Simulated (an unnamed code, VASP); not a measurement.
## One calculation of TaH4, two programs

The input INCAR:

```
SYSTEM = TaH4
ALGO = Normal ; EDIFF = 1E-7
EDIFFG = -0.08 ; ENCUT = 500
GGA = PE ; GGA_COMPAT = .False.
IBRION = 2 ; ISIF = 3
ISMEAR = 0 ; LASPH = .True.
LCHARG = .False. ; LREAL = .False.
LWAVE = .False. ; NELM = 120
NELMIN = 4 ; NSW = 36
PREC = Accurate ; SIGMA = 0.15
```

File KPOINTS:

```
k-points
0
Gamma
  5 5 5
  0 0 0
```

POSCAR

```
TaH4
1.0
   -1.8085348700      1.8085348700      3.4194805200
    1.8085348700     -1.8085348700      3.4194805200
    1.8085348700      1.8085348700     -3.4194805200
Ta H
1 4
Direct
    0.0000000000      0.0000000000      0.0000000000
    0.2450000000      0.2450000000      0.0000000000
    0.7550000000      0.7550000000      0.0000000000
    0.5000000000      0.0000000000      0.5000000000
    0.0000000000      0.5000000000      0.5000000000
```

Input for the unnamed code:

```yaml
crystal:
  lattice:
    - [-1.80853487, 1.80853487, 3.41948052]
    - [1.80853487, -1.80853487, 3.41948052]
    - [1.80853487, 1.80853487, -3.41948052]
  atoms:
    - { symbol: Ta, position: [0.0, 0.0, 0.0] }
    - { symbol: H, position: [0.245, 0.245, 0.0] }
    - { symbol: H, position: [0.755, 0.755, 0.0] }
    - { symbol: H, position: [0.5, 0.0, 0.5] }
    - { symbol: H, position: [0.0, 0.5, 0.5] }
basis:
  ecutwfc: 420
kpoints:
  mp_grid: { grid: [5, 5, 5] }
hamiltonian:
  xc: pbe
scf:
  occupations: { method: gaussian, width: 0.15 }
  lower_state_search: "off"
output:
  forces: true
  stress: true
  eigenvalues: true
relax:
  adjacent_minimum: "off"
  f_tol: 0.08
  max_steps: 16
  cell: { stress_tol: 0.8 }
```

Change from the starting cell: species swapped into the PbF4 type (I4/mmm, No. 139).

Alike in both runs: task relaxation of cell and atoms; functional PBE; k mesh 5 × 5 × 5; occupations gaussian, width 0.15 eV; no spin polarisation.

|  | VASP | unnamed code |
| --- | --- | --- |
| version | VASP 6.6.1 | unnamed code |
| potentials or method | VASP PAW PBE potentials, release 64 (Ta_pv, H), cutoff 500 eV | scalar-relativistic, plane waves, PAW |
| valence electrons in the cell | 15 | 17 |

```csv
,VASP,unnamed code,unnamed code less VASP
"gap on the k mesh at the Fermi level, each at its own relaxed structure (eV)",none,none,-
relaxed volume (Å³/atom),7.22,7.19,-0.027
relaxed cell length with the largest relative difference (Å),3.776,3.763,-0.0135
```

A gap of «none» marks a metal or a gap that the smearing closes. VASP's potentials hold 15 valence electrons a cell and the unnamed code's 17, so a difference there can come from the potentials and not from the codes.

The k mesh is coarse, so the values compare programs but aren't converged. Neither program's run includes spin-orbit coupling. Noted on VASP's run: the volume moved by over 15 %.

Run times:

|  | unnamed code | VASP |
| --- | --- | --- |
| wall time | 4.8 s | not given |
| run on | 1 thread | 1 core |
| processor | AMD EPYC 9R45 (Zen 5) | Intel Xeon 8259CL |
| launch command | `dft run input.yaml --threads 1 --pin off --max-ram 2560MiB --backend cpu --events-out ev --progress --plain --runs-dir out` | `mpirun -np 1 vasp_std > vasp.out` |

Each run was timed once on a shared host, so it is rough. The unnamed code's time covers its whole relaxation, of 9 steps. The unnamed code was a development build. These times show the scale of the cost.
